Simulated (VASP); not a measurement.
Wanted: the native input for a VASP 6.6.1 run.

| Item | Value |
| --- | --- |
| Task | relaxation of shape and atoms at fixed volume |
| Functional | PBE |
| Potentials or basis | VASP PAW PBE potentials, release 64 (Cm, As) |
| Cutoff | 500 eV |
| k mesh | 6 × 6 × 6 |
| Occupations | gaussian, width 0.05 eV |
| Spin | collinear spin |
| Starting moments | [7.5, -0.15] μB |
| Hubbard terms | Cm f U = 4.0 eV |
| Dipole correction | no |
| Further INCAR settings | ALGO = Normal; EDIFF = 1e-07; IBRION = 2; EDIFFG = -0.04; NSW = 60; ISIF = 4 |

The structure of CmAs lies in POSCAR:

```
CmAs
1.0
    2.0704227107      1.1953591093      3.4216249935
   -2.0704227107      1.1953591093      3.4216249935
    0.0000000000     -2.3907182187      3.4216249935
Cm As
1 1
Direct
    0.5000000000      0.5000000000      0.5000000000
    0.0000000000      0.0000000000      0.0000000000
```

These files were run (other wordings do the same):

INCAR

```
SYSTEM = CmAs
  PREC = Accurate
  ENCUT = 500
  EDIFF = 1E-7
  ISMEAR = 0
  SIGMA = 0.05
  LREAL = .FALSE.
  LASPH = .TRUE.
  NELM = 200
  ALGO = Normal
  ISIF = 4
  LWAVE = .FALSE.
  LCHARG = .FALSE.
  ISPIN = 2
  MAGMOM = 7.5 -0.15
  LORBIT = 11
  LMAXMIX = 6
  LDAU = .TRUE.
  LDAUTYPE = 2
  LDAUL = 3 -1
  LDAUU = 4 0
  LDAUJ = 0 0
  LDAUPRINT = 1
  GGA = PE
  IBRION = 2
  NSW = 60
  EDIFFG = -0.04
  GGA_COMPAT = .FALSE.
  NELMIN = 4
```

KPOINTS

```
Automatic mesh
0
G
  6 6 6
  0 0 0
```

Potentials or basis: VASP PAW PBE potentials, release 64 (Cm, As).

Run with:

```bash
$ cat potpaw_PBE.64/Cm/POTCAR potpaw_PBE.64/As/POTCAR > POTCAR
$ mpirun -np 1 vasp_std > vasp.out
```

It gave:

```yaml
Energy_gained_by_relaxing: 0.2 meV/atom
Ionic_steps: 2
Pressure_after_relaxing: 3.5 GPa
Band_gap_on_the_k_mesh: zero (filled and empty bands overlap)
Net_moment: 6.97 μB per cell
Site_moments: Cm +6.89; As -0.12 μB
Valence_electrons_inside_the_program's_atomic_spheres: Cm 16.16; As 2.88
```

Caveat: the magnetic or orbital state may not be the lowest; spin-orbit coupling is left out, which moves the levels of the heavy elements; the U is typed as a test and isn't derived for this compound.

Wall time 5.1 min on 1 thread of Intel Xeon 8259CL (shared host), peak memory 0.24 GiB.
